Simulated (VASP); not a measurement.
Ag, 1 atom in the cell. The structure is tetragonal, space group P4/mmm (No. 123). The conventional cell has a = 3.808 Å, b = 3.808 Å, c = 3.818 Å, α = 90.00°, β = 90.00°, γ = 90.00°. Within 5.0 Å of Ag (site symmetry 4/mmm) lie 6 Ag at 3.81 to 3.82 Å. This isn't the form of Ag at room conditions, which is fcc.

- Program: VASP 6.6.1
- Task: single point
- Functional: PBEsol
- Potentials or basis: VASP PAW PBE potentials, release 64 (Ag)
- Cutoff: 500 eV
- k mesh: 8 × 8 × 8
- Occupations: fermi-dirac, width 0.15 eV
- Spin: no spin polarisation
- Dipole correction: no
- Further INCAR settings: ALGO = Normal; EDIFF = 1e-06; NBANDS = 12

Potentials or basis: VASP PAW PBE potentials, release 64 (Ag).

The run is started by

```console
$ cat potpaw_PBE.64/Ag/POTCAR > POTCAR
$ mpirun -np 1 vasp_std > vasp.out
```

Hardware: 1 thread of Intel Xeon 8481C, with other jobs on the host.

Question: How long does it take, and how much memory?

Answer: It took 18 s on 1 thread of Intel Xeon 8481C (shared host), peak memory 0.18 GiB. Counts: scf iterations 11, k points 75.
